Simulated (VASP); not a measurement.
# ScGa2AsP2 (P4/mmm) in VASP: notebook, part 2 of 2

VASP 6.6.1.

## 3. Single point, PBE

This run uses another cell than the first one, of 22.78 Å³/atom.

Contents of INCAR:

```
SYSTEM = ScGa2AsP2
ALGO = Normal ; EDIFF = 1E-7
ENCUT = 520 ; GGA = PE
ISIF = 2 ; ISMEAR = 0
LASPH = .TRUE. ; LCHARG = .TRUE.
LELF = .TRUE. ; LREAL = .FALSE.
LVHAR = .TRUE. ; LWAVE = .FALSE.
NBANDS = 35 ; NELM = 60
PREC = Accurate ; SIGMA = 0.1
```

Contents of KPOINTS:

```
k-points
0
G
  4 4 2
  0 0 0
```

Contents of POSCAR:

```
ScGa2AsP2
1.0
    4.0611061200      0.0000000000      0.0000000000
    0.0000000000      4.0611061200      0.0000000000
    0.0000000000      0.0000000000      8.2868558600
Sc Ga P As
1 2 2 1
Direct
    0.0000000000      0.0000000000      0.0000000000
    0.0000000000      0.0000000000      0.5000000000
    0.5000000000      0.5000000000      0.0000000000
    0.0000000000      0.5000000000      0.5000000000
    0.5000000000      0.0000000000      0.5000000000
    0.5000000000      0.5000000000      0.5000000000
```

Potentials or basis: VASP PAW PBE potentials, release 64 (Sc_sv, Ga_d, P, As).

Started as:

```sh
> cat potpaw_PBE.64/Sc_sv/POTCAR potpaw_PBE.64/Ga_d/POTCAR potpaw_PBE.64/P/POTCAR potpaw_PBE.64/As/POTCAR > POTCAR
> mpirun -np 1 vasp_std > vasp.out
```

OUTCAR:

```text
SYSTEM = ScGa2AsP2
   EDIFF = 1E-7
   ENCUT = 520
   GGA = PE
   ISIF = 2
   ISMEAR = 0
   LASPH = .TRUE.
   LREAL = .FALSE.
   NELM = 60
   PREC = Accurate

 ion  position               nearest neighbor table
   1  0.000  0.000  0.000-   3 2.87   3 2.87   3 2.87   3 2.87
   2  0.000  0.000  0.500-   4 2.03   5 2.03   4 2.03   5 2.03   6 2.87   6 2.87   6 2.87   6 2.87

   3  0.500  0.500  0.000-   1 2.87   1 2.87   1 2.87   1 2.87
   4  0.000  0.500  0.500-   2 2.03   6 2.03   2 2.03   6 2.03   5 2.87   5 2.87   5 2.87   5 2.87

   5  0.500  0.000  0.500-   2 2.03   6 2.03   6 2.03   2 2.03   4 2.87   4 2.87   4 2.87   4 2.87

   6  0.500  0.500  0.500-   4 2.03   5 2.03   5 2.03   4 2.03   2 2.87   2 2.87   2 2.87   2 2.87

  LATTYP: Found a simple tetragonal cell.
 ALAT       =     4.0611061200
 C/A-ratio  =     2.0405415705

  Lattice vectors:

 A1 = (   4.0611061200,   0.0000000000,   0.0000000000)
 A2 = (   0.0000000000,   4.0611061200,   0.0000000000)
 A3 = (   0.0000000000,   0.0000000000,   8.2868558600)
[... 169 lines left out ...]

 E-fermi :   4.3353     XC(G=0):  -9.1669

 val. band max:        4.3287352829   @ k =   0.5000   0.2500   0.5000
 cond. band min:       4.3517436127   @ k =   0.5000   0.0000   0.5000
 fundamental gap:      0.0230083298
 Fermi energy:         4.3353061138

 k-point     1 :       0.0000    0.0000    0.0000
  band No.  band energies     occupation
      1     -46.0507      2.00000
      2     -24.9646      2.00000
      3     -24.4789      2.00000
      4     -24.4789      2.00000
      5     -14.3170      2.00000
      6     -12.4547      2.00000
[... 445 lines left out ...]
     34       6.6234      0.00000
     35       7.5472      0.00000

------------------------ aborting loop because EDIFF is reached ----------------------------------------

  FORCE on cell =-STRESS in cart. coord.  units (eV):
  Direction    XX          YY          ZZ          XY          YZ          ZX
  --------------------------------------------------------------------------------------
  -------------------------------------------------------------------------------------
  Total       49.8335721     49.8335721     -2.2541356      0.0000000      0.0000000      0.0000000
  in kB      584.1900286    584.1900286    -26.4248279      0.0000000      0.0000000      0.0000000
  external PRESSURE =     380.6517431 kB  Pullay stress =       0.0000000 kB

 VOLUME and BASIS-vectors are now :
 -----------------------------------------------------------------------------
  energy-cutoff  :      520.00
  volume of cell :      136.67
      direct lattice vectors                 reciprocal lattice vectors
     4.061106120  0.000000000  0.000000000     0.246238333  0.000000000  0.000000000
     0.000000000  4.061106120  0.000000000     0.000000000  0.246238333  0.000000000
     0.000000000  0.000000000  8.286855860     0.000000000  0.000000000  0.120673029

 POSITION                                       TOTAL-FORCE (eV/Angst)
 -----------------------------------------------------------------------------------
      0.00000      0.00000      0.00000         0.000000      0.000000      0.000000
      0.00000      0.00000      4.14343         0.000000      0.000000      0.000000
      2.03055      2.03055      0.00000         0.000000      0.000000      0.000000
      0.00000      2.03055      4.14343         0.000000      0.000000      0.000000
      2.03055      0.00000      4.14343         0.000000      0.000000      0.000000
      2.03055      2.03055      4.14343         0.000000      0.000000      0.000000
 -----------------------------------------------------------------------------------
    total drift:                                0.000000      0.000000     -0.000000

  FREE ENERGIE OF THE ION-ELECTRON SYSTEM (eV)
  ---------------------------------------------------
  free  energy   TOTEN  =       -16.8972018210 eV

  energy  without entropy=      -16.8652773912  energy(sigma->0) =      -16.88123961
```

Wall time 31 s (1 thread of Intel Xeon 6975P-C (Granite Rapids), shared host); peak memory 0.25 GiB.

Results:

* Free energy: -16.8972 eV
* Pressure: 38.1 GPa
* Band gap on the k mesh: zero (bands 26 and 27 overlap by 0.79 eV)

Caveat: the k points lie up to 0.39 Å⁻¹ apart, too coarse for converged energies and pressures of a metal.

## 4. Single point, PBE

Contents of INCAR:

```
SYSTEM = ScGa2AsP2
  PREC = Accurate
  ENCUT = 520
  EDIFF = 1E-6
  ISMEAR = 0
  SIGMA = 0.1
  LREAL = .FALSE.
  LASPH = .TRUE.
  NELM = 80
  ALGO = Normal
  ISIF = 2
  LWAVE = .FALSE.
  LCHARG = .FALSE.
  GGA = PE
  NBANDS = 35
```

Contents of KPOINTS:

```
Automatic mesh
0
G
  4 4 4
  0 0 0
```

POSCAR: that of step 3 with these lines changed.

```diff
@@ -2,5 +2,5 @@
 1.0
-    4.0611061200      0.0000000000      0.0000000000
-    0.0000000000      4.0611061200      0.0000000000
-    0.0000000000      0.0000000000      8.2868558600
+    4.9903591327      0.0000000000      0.0000000000
+    0.0000000000      4.9903591327      0.0000000000
+    0.0000000000      0.0000000000      5.2297113424
 Sc Ga P As
```

Started as:

```sh
> cat potpaw_PBE.64/Sc_sv/POTCAR potpaw_PBE.64/Ga_d/POTCAR potpaw_PBE.64/P/POTCAR potpaw_PBE.64/As/POTCAR > POTCAR
> mpirun -np 1 vasp_std > vasp.out
```

Run time: 35 s. Hardware: 1 thread of Intel Xeon 6975P-C (Granite Rapids), shared host; peak memory 0.3 GiB.

The run converged. Its results:

| Quantity | Value |
| --- | --- |
| Free energy | -25.2784 eV |
| Pressure | 0.2 GPa |
| Band gap on the k mesh | zero (bands 26 and 27 overlap by 0.51 eV) |

Stress tensor (GPa, compression positive):
```
0.20 0.00 0.00
0.00 0.20 0.00
0.00 0.00 0.29
```

Levels at points of the mesh, in eV from the Fermi level:
| k point | band 22 | band 23 | band 24 | band 25 | band 26 | band 27 | band 28 | band 29 | band 30 | band 31 |
| --- | --- | --- | --- | --- | --- | --- | --- | --- | --- | --- |
| (0.00, 0.00, 0.00) | -2.74 | -2.44 | -2.44 | -0.70 | -0.68 | 0.65 | 0.74 | 0.74 | 0.86 | 1.86 |
| (0.50, 0.00, 0.00) | -4.03 | -2.49 | -1.17 | -0.51 | -0.45 | -0.15 | 0.33 | 0.86 | 1.44 | 1.96 |
| (0.50, 0.50, 0.00) | -2.10 | -0.50 | -0.21 | -0.21 | -0.05 | 0.03 | 0.50 | 0.50 | 0.79 | 0.79 |
| (0.00, 0.00, 0.50) | -2.54 | -2.54 | -2.12 | -1.68 | 0.34 | 0.34 | 0.38 | 0.88 | 0.98 | 1.73 |
| (0.50, 0.00, 0.50) | -4.14 | -1.12 | -0.80 | -0.36 | -0.31 | -0.18 | 1.05 | 1.06 | 1.59 | 1.73 |
| (0.50, 0.50, 0.50) | -2.18 | -0.48 | 0.18 | 0.19 | 0.19 | 0.95 | 1.03 | 1.08 | 1.08 | 1.08 |

## 5. Overview

| cell | k mesh | gap on the mesh (eV) | pressure (GPa) |
| --- | --- | --- | --- |
| a = 5.074, b = 5.074, c = 5.050 Å, 6 atoms | 4 × 4 × 2 | none | 0.1 |
| a = 4.061, b = 4.061, c = 8.287 Å, 6 atoms | 4 × 4 × 2 | none | 38.1 |
| a = 4.990, b = 4.990, c = 5.230 Å, 6 atoms | 4 × 4 × 4 | none | 0.2 |

Alike in all rows: task single point; level PBE; potentials or basis VASP PAW PBE potentials, release 64 (Sc_sv, Ga_d, P, As); no spin polarisation; cutoff (eV) 520; smearing gaussian 0.1 eV.

Caveats: some runs use coarse meshes; semilocal functionals underestimate gaps, and a narrow one can read as zero (at least some runs).

Total energies depend on the potentials used, so only differences within one code and one set of settings carry meaning.

The gap in the log of VASP goes by the Fermi energy; the results here count the filled bands.